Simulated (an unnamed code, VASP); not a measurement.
One calculation of SnGeP6, two programs

```
CELL_PARAMETERS angstrom
3.64474 2.10429 3.48637
-3.64474 2.10429 3.48637
0.00000 -4.20858 3.48637
ATOMIC_POSITIONS crystal
Sn 0.75386 0.75386 0.75386
Ge 0.23685 0.23685 0.23685
P 0.28662 0.28662 0.76197
P 0.24145 0.69982 0.69982
P 0.28662 0.76197 0.28662
P 0.76197 0.28662 0.28662
P 0.69982 0.69982 0.24145
P 0.69982 0.24145 0.69982
```

Alike in both runs: functional PBE; k mesh 6 × 6 × 6; occupations gaussian, width 0.1 eV; no spin polarisation.

The unnamed code relaxed the structure, and its values are those at the end. VASP's run is a single point on that final structure, the one shown.

|  | VASP | unnamed code |
| --- | --- | --- |
| version | VASP 6.6.1 | unnamed code |
| potentials or method | VASP PAW PBE potentials, release 64 (Sn_d, Ge_d, P) | scalar-relativistic, plane waves, PAW |
| plane-wave cutoff (eV) | 520 | 420 |
| valence electrons in the cell | 58 | 58 |

```tsv
	VASP	unnamed code	unnamed code less VASP
gap on the k mesh at the Fermi level (eV)	none	none	-
pressure (GPa)	-0.2	0.0	+0.19
rms of the force components (eV/Å)	0.023	0.001	-0.0214
```

A gap of «none» marks a metal or a gap that the smearing closes. With one functional, cell and mesh, what is left measures potentials, basis and numerics.

Time and hardware:

- unnamed code: 162 s of wall time on 1 thread of an Intel Xeon Platinum 8259CL (Skylake/Cascade Lake), started by `dft run input.yaml --threads 1 --pin off --max-ram 2560MiB --backend cpu --events-out ev --progress --plain --runs-dir out`.

Each run was timed once on a shared host, so it is rough. The unnamed code's time covers its whole relaxation, of 8 steps. The unnamed code was a development build.
